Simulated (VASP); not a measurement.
# InSb in VASP: a series of runs, part 2 of 3

VASP 6.6.1. The steps go on from the part before.

**3. Single point, PBE+D3(BJ) (layers slid over each other)**

The input, INCAR:

```
PREC = Accurate ; ENCUT = 400
EDIFF = 1E-6 ; ISMEAR = 0
SIGMA = 0.05 ; LREAL = False
LASPH = True ; NELM = 120
ALGO = Normal ; ISIF = 2
LWAVE = False ; LCHARG = True
LDIPOL = True ; IDIPOL = 3
DIPOL = 0.5 0.5 0.382 ; GGA = PE
IVDW = 12 ; LELF = True
LVHAR = True ; LVACPOTAV = True
NBANDS = 26 ; GGA_COMPAT = False
NELMDL = -8
```

The input, KPOINTS:

```
Automatic mesh
0
Gamma
  6 6 1
```

The input, POSCAR:

```
InSb
1.0
    4.6453219063      0.0000000000      0.0000000000
   -2.3226609532      4.0229667796      0.0000000000
    0.0000000000      0.0000000000     19.0491162848
In Sb
2 2
Direct
    0.3333333333      0.6666666667      0.2768925374
    0.2222222222      0.7777777778      0.5285870554
    0.6666666667      0.3333333333      0.2362314310
    0.5555555556      0.4444444444      0.4879259491
```

Potentials or basis: VASP PAW PBE potentials, release 64 (In_d, Sb).

Started as:

```console
cat potpaw_PBE.64/In_d/POTCAR potpaw_PBE.64/Sb/POTCAR > POTCAR
mpirun -np 1 vasp_std > vasp.out
```

OUTCAR:

```text
PREC = Accurate
   ENCUT = 400
   EDIFF = 1E-6
   ISMEAR = 0
   LREAL = False
   LASPH = True
   NELM = 120
   ISIF = 2
   GGA = PE
   IVDW = 12
   NELMDL = -8
 IVDW          = 12

 ion  position               nearest neighbor table
   1  0.333  0.667  0.277-   3 2.79   3 2.79   3 2.79
   2  0.222  0.778  0.529-   4 2.79   4 2.79   4 2.79
   3  0.667  0.333  0.236-   1 2.79   1 2.79   1 2.79
   4  0.556  0.444  0.488-   2 2.79   2 2.79   2 2.79

  LATTYP: Found a hexagonal cell.
 ALAT       =     4.6453219063
 C/A-ratio  =     4.1007096320

  Lattice vectors:

 A1 = (   4.6453219063,   0.0000000000,   0.0000000000)
 A2 = (  -2.3226609532,   4.0229667796,   0.0000000000)
 A3 = (   0.0000000000,   0.0000000000,  19.0491162848)

Analysis of symmetry for initial positions (statically):
=====================================================================
 Subroutine PRICEL returns:
 Original cell was already a primitive cell.

 Routine SETGRP: Setting up the symmetry group for a
 hexagonal supercell.

 Subroutine GETGRP returns: Found  2 space group operations
 (whereof  2 operations were pure point group operations)
 out of a pool of 24 trial point group operations.

The static configuration has the point symmetry C_1h.

Analysis of symmetry for dynamics (positions and initial velocities):
=====================================================================
 Subroutine PRICEL returns:
 Original cell was already a primitive cell.

 Routine SETGRP: Setting up the symmetry group for a
 hexagonal supercell.

 Subroutine GETGRP returns: Found  2 space group operations
 (whereof  2 operations were pure point group operations)
 out of a pool of 24 trial point group operations.

The dynamic configuration has the point symmetry C_1h.

 Subroutine INISYM returns: Found  2 space group operations
 (whereof  2 operations are pure point group operations),
 and found     1 'primitive' translations

----------------------------------------------------------------------------------------

                                     Primitive cell

  volume of cell :     355.9894

  direct lattice vectors                    reciprocal lattice vectors
     4.645321906  0.000000000  0.000000000     0.215270334  0.124286385  0.000000000
    -2.322660953  4.022966780  0.000000000     0.000000000  0.248572771  0.000000000
     0.000000000  0.000000000 19.049116285     0.000000000  0.000000000  0.052495874

  length of vectors
     4.645321906  4.645321906 19.049116285     0.248572771  0.248572771  0.052495874

  position of ions in fractional coordinates (direct lattice)
     0.333333333  0.666666667  0.276892537
     0.222222222  0.777777778  0.528587055
     0.666666667  0.333333333  0.236231431
     0.555555556  0.444444444  0.487925949

  ion indices of the primitive-cell ions
   primitive index   ion index
                 1           1
                 2           2
                 3           3
                 4           4

----------------------------------------------------------------------------------------

 KPOINTS: Automatic mesh

Automatic generation of k-mesh.
[... 26 lines left out ...]
  0.333333 -0.000000  0.000000      4.000000
 -0.333333  0.333333  0.000000      2.000000
  0.500000  0.000000  0.000000      2.000000
  0.500000  0.500000  0.000000      1.000000
  0.166667  0.166667  0.000000      2.000000
 -0.166667  0.333333  0.000000      4.000000
  0.333333  0.166667  0.000000      4.000000
 -0.166667  0.500000  0.000000      4.000000
  0.500000  0.333333  0.000000      4.000000
  0.333333  0.333333  0.000000      2.000000
   k-points           NKPTS =     13   k-points in BZ     NKDIM =     13   number of bands    NBANDS=     26
   number of dos      NEDOS =    301   number of ions     NIONS =      4
   total plane-waves  NPLWV = 113400
   dimension x,y,z NGX =    30 NGY =   30 NGZ =  126
   dimension x,y,z NGXF=    60 NGYF=   60 NGZF=  252
   ions per type =               2   2
   NGX,Y,Z   is equivalent  to a cutoff of  10.74, 10.74, 11.00 a.u.
   NGXF,Y,Z  is equivalent  to a cutoff of  21.47, 21.47, 21.99 a.u.
 SYSTEM =  unknown system
   PREC   = accura    normal or accurate (medium, high low for compatibility)
   ISTART =      0    job   : 0-new  1-cont  2-samecut
   ICHARG =      2    charge: 1-file 2-atom 10-const
   ISPIN  =      1    spin polarized calculation?
   LNONCOLLINEAR =      F non collinear calculations
   LSORBIT =      F    spin-orbit coupling
   LASPH  =      T    aspherical Exc in radial PAW
   ENCUT  =  400.0 eV  29.40 Ry    5.42 a.u.   7.58  7.58 31.06*2*pi/ulx,y,z
   NELM   =    120;   NELMIN=  2; NELMDL= -8     # of ELM steps
   EDIFF  = 0.1E-05   stopping-criterion for ELM
   LREAL  =      F    real-space projection
   EDIFFG = 0.1E-04   stopping-criterion for IOM
   NSW    =      0    number of steps for IOM
   IBRION =     -1    ionic relax: 0-MD 1-quasi-New 2-CG
   NFREE  =      0    steps in history (QN), initial steepest desc. (CG)
   ISIF   =      2    stress and relaxation
   ISYM   =      2    0-nonsym 1-usesym 2-fastsym
   POTIM  = 0.5000    time-step for ionic-motion
   TEBEG  =    0.0;   TEEND  =   0.0 temperature during run
   PSTRESS=    0.0 pullay stress
   NELECT =      36.0000    total number of electrons
   NUPDOWN=      -1.0000    fix difference up-down
   EMIN   =  10.00;   EMAX   =-10.00  energy-range for DOS
   EFERMI =   0.00;   METHOD = LEGACY
   ISMEAR =     0;   SIGMA  =   0.05  broadening in eV -4-tet -1-fermi 0-gaus
   EFERMI_NEDOS =   21; number of points for ismear=-14 and -15
   IALGO  =     38    algorithm
   IMIX   =      4    mixing-type and parameters
     AMIX     =   0.40;   BMIX     =  1.00
     AMIX_MAG =   1.60;   BMIX_MAG =  1.00
  volume/ion in A,a.u.               =      89.00       600.58
  Fermi-wavevector in a.u.,A,eV,Ry     =   0.762717  1.441326  7.915011  0.581737
  Thomas-Fermi vector in A             =   1.862240
   LORBIT       =      0    0 simple, 1 ext, 2 COOP (PROOUT), +10 PAW based schemes
   GGA     = PE    functional components
   LHFCALC =     F    Hartree Fock is set to
   AEXX    =    0.0000 exact exchange contribution
   IVDW    =    12    specifies the selected vdW correction
   LEPSILON=     F    determine dielectric tensor
   LRPA    =     F    only Hartree local field effects (RPA)
 non-spin polarized calculation
 Gauss-broadening in eV      SIGMA  =   0.05
  energy-cutoff  :      400.00
  volume of cell :      355.99
 maximum number of plane-waves:      6493
   NGX = 15   NGY = 15   NGZ = 63

 number of electron      36.0000009 magnetization

 dipolmoment           0.000000      0.000000     -0.131441 electrons x Angstroem

 Free energy of the ion-electron system (eV)
  ---------------------------------------------------
  ext. energy  EPLUGINS =         0.00000000
  ---------------------------------------------------
  free energy    TOTEN  =       -12.38561675 eV

  energy without entropy =      -12.38528260  energy(sigma->0) =      -12.38544967

 E-fermi :  -0.8077     XC(G=0):  -4.1912

 val. band max:       -0.8869360953   @ k =   0.3333   0.3333   0.0000
 cond. band min:      -0.7436001493   @ k =   0.0000   0.0000   0.0000
 fundamental gap:      0.1433359460
 Fermi energy:        -0.8077394938

 k-point     1 :       0.0000    0.0000    0.0000
  band No.  band energies     occupation
      1     -15.7160      2.00000
      2     -15.6533      2.00000
      3     -15.6523      2.00000
      4     -15.5807      2.00000
      5     -15.5774      2.00000
      6     -15.1300      2.00000
[... 366 lines left out ...]
     25       4.3190      0.00000
     26       4.9106      0.00000

------------------------ aborting loop because EDIFF is reached ----------------------------------------

 Edisp (eV)   -0.75362

 E8    (eV) :    -0.3719

  FORCE on cell =-STRESS in cart. coord.  units (eV):
  Direction    XX          YY          ZZ          XY          YZ          ZX
  --------------------------------------------------------------------------------------
  -------------------------------------------------------------------------------------
  Total      -0.13338    -0.11147    -0.49732     0.01897     0.14334    -0.24827
  in kB      -0.60027    -0.50169    -2.23827     0.08538     0.64511    -1.11736
  external pressure =       -1.11 kB  Pullay stress =        0.00 kB

 VOLUME and BASIS-vectors are now :
 -----------------------------------------------------------------------------
  energy-cutoff  :      400.00
  volume of cell :      355.99
      direct lattice vectors                 reciprocal lattice vectors
     4.645321906  0.000000000  0.000000000     0.215270334  0.124286385  0.000000000
    -2.322660953  4.022966780  0.000000000     0.000000000  0.248572771  0.000000000
     0.000000000  0.000000000 19.049116285     0.000000000  0.000000000  0.052495874

 POSITION                                       TOTAL-FORCE (eV/Angst)
 -----------------------------------------------------------------------------------
     -0.00000      2.68198      5.27456         0.006895     -0.003981      0.133376
     -0.77422      3.12897     10.06912         0.030748     -0.017752      0.025846
      2.32266      1.34099      4.50000         0.051199     -0.029560     -0.012942
      1.54844      1.78799      9.29456        -0.088842      0.051293     -0.146279
 -----------------------------------------------------------------------------------
    total drift:                                0.000221     -0.000127     -0.000460

  FREE ENERGIE OF THE ION-ELECTRON SYSTEM (eV)
  ---------------------------------------------------
  free  energy   TOTEN  =       -13.1392414061 eV

  energy  without entropy=      -13.1389072585  energy(sigma->0) =      -13.13907433

 vacuum level on the upper side and lower side of the slab         2.958         4.230
```

OSZICAR:

```text
N       E                     dE             d eps       ncg     rms          rms(c)
DAV:   1     0.241563663754E+03    0.24156E+03   -0.12512E+04   724   0.909E+02
DAV:   2     0.746479925116E+01   -0.23410E+03   -0.22991E+03   766   0.262E+02
DAV:   3    -0.121284427274E+02   -0.19593E+02   -0.19509E+02   838   0.104E+02
[... 16 lines left out ...]
DAV:  20    -0.123855467257E+02   -0.47462E-04   -0.15656E-06   674   0.959E-03    0.162E-03
DAV:  21    -0.123855982473E+02   -0.51522E-04   -0.16443E-06   616   0.425E-03    0.102E-03
DAV:  22    -0.123856102237E+02   -0.11976E-04   -0.29484E-07   618   0.245E-03    0.564E-04
DAV:  23    -0.123856162794E+02   -0.60557E-05   -0.36741E-07   546   0.253E-03    0.527E-04
DAV:  24    -0.123856167454E+02   -0.46608E-06   -0.35279E-08   612   0.123E-03
   1 F= -.13139241E+02 E0= -.13139074E+02  d E =-.334148E-03
```

stdout:

```text
POSCAR found type information on POSCAR InSb
 POSCAR found :  2 types and       4 ions
 scaLAPACK will be used
 LDA part: xc-table for (Slater+PW92), standard interpolation
 POSCAR, INCAR and KPOINTS ok, starting setup
 FFT: planning ... GRIDC
 FFT: planning ... GRID_SOFT
 FFT: planning ... GRID
 WAVECAR not read
 entering main loop
 -----------------------------------------------------------------------------
|                                                                             |
|           W    W    AA    RRRRR   N    N  II  N    N   GGGG   !!!           |
|           W    W   A  A   R    R  NN   N  II  NN   N  G    G  !!!           |
|           W    W  A    A  R    R  N N  N  II  N N  N  G       !!!           |
|           W WW W  AAAAAA  RRRRR   N  N N  II  N  N N  G  GGG   !            |
|           WW  WW  A    A  R   R   N   NN  II  N   NN  G    G                |
|           W    W  A    A  R    R  N    N  II  N    N   GGGG   !!!           |
|                                                                             |
|     Did not find any points to average over, which means that no vacuum     |
|     field-free region was found. Please increase the size of  your cell     |
|     in the dimension of the dipole correction to obtain accurate            |
|     workfunction values.                                                    |
|                                                                             |
 -----------------------------------------------------------------------------
```

Run time: 5.4 min. Hardware: 1 thread of Intel Xeon 8259CL, shared host; peak memory 0.37 GiB.

Results:

- Free energy: -13.1392 eV
- Largest force: 0.179 eV/Å
- Band gap on the k mesh: 0.14 eV (least direct gap 0.16 eV)
- Dispersion energy per atom: -0.188 eV

Forces on the atoms (eV/Å):
```
In   0.007 -0.004  0.133
In   0.031 -0.018  0.026
Sb   0.051 -0.030 -0.013
Sb  -0.089  0.051 -0.146
```

Caveat: the cell differs from its parent crystal (layers slid over each other); spin-orbit coupling is left out, which moves the levels of the heavy elements.

**4. Single point, PBE+D3(BJ) (layers slid over each other)**

The input, INCAR:

```
SYSTEM = InSb
PREC = Accurate
ENCUT = 400
EDIFF = 1E-6
ISMEAR = 0
SIGMA = 0.05
LREAL = .FALSE.
LASPH = .TRUE.
NELM = 120
ALGO = Normal
ISIF = 2
LWAVE = .FALSE.
LCHARG = .TRUE.
LDIPOL = .TRUE.
IDIPOL = 3
DIPOL = 0.5 0.5 0.400
GGA = PE
IVDW = 12
LELF = .TRUE.
LVHAR = .TRUE.
LVACPOTAV = .TRUE.
NBANDS = 26
GGA_COMPAT = .FALSE.
NELMDL = -8
```

The input, KPOINTS:

```
Automatic mesh
0
G
  6 6 1
  0 0 0
```

The input, POSCAR:

```
InSb
1.0
    4.6453219063      0.0000000000      0.0000000000
   -2.3226609532      4.0229667796      0.0000000000
    0.0000000000      0.0000000000     19.0491162848
In Sb
2 2
Direct
    0.3333333333      0.6666666667      0.2768925374
    0.2222222222      0.7777777778      0.5642842494
    0.6666666667      0.3333333333      0.2362314310
    0.5555555556      0.4444444444      0.5236231431
```

Started as:

```console
cat potpaw_PBE.64/In_d/POTCAR potpaw_PBE.64/Sb/POTCAR > POTCAR
mpirun -np 1 vasp_std > vasp.out
```

Run time: 5.1 min. Hardware: 1 thread of Intel Xeon 8259CL, shared host; peak memory 0.37 GiB.

The run converged. Its results:

```
Free energy                : -13.0656 eV
Largest force              : 0.092 eV/Å
Band gap on the k mesh     : 0.13 eV
Dispersion energy per atom : -0.172 eV
```

Forces on the atoms (eV/Å):
```
In   0.003 -0.002  0.091
In   0.007 -0.004 -0.006
Sb   0.011 -0.006  0.004
Sb  -0.021  0.012 -0.089
```

Levels at points of the mesh, in eV from the valence-band top:
| k point | band 15 | band 16 | band 17 | band 18 | band 19 | band 20 | band 21 | band 22 |
| --- | --- | --- | --- | --- | --- | --- | --- | --- |
| (0.00, 0.00, 0.00) | -0.62 | -0.61 | 0.00 | 0.00 | 0.13 | 0.74 | 2.16 | 3.25 |
| (0.50, 0.00, 0.00) | -1.78 | -1.20 | -1.15 | -0.50 | 0.66 | 1.26 | 1.73 | 2.34 |
| (0.50, 0.50, 0.00) | -1.78 | -1.17 | -1.16 | -0.51 | 0.59 | 1.33 | 1.72 | 2.35 |

Caveat: the cell differs from its parent crystal (layers slid over each other); spin-orbit coupling is left out, which moves the levels of the heavy elements.

(Continued in part 3 of 3.)
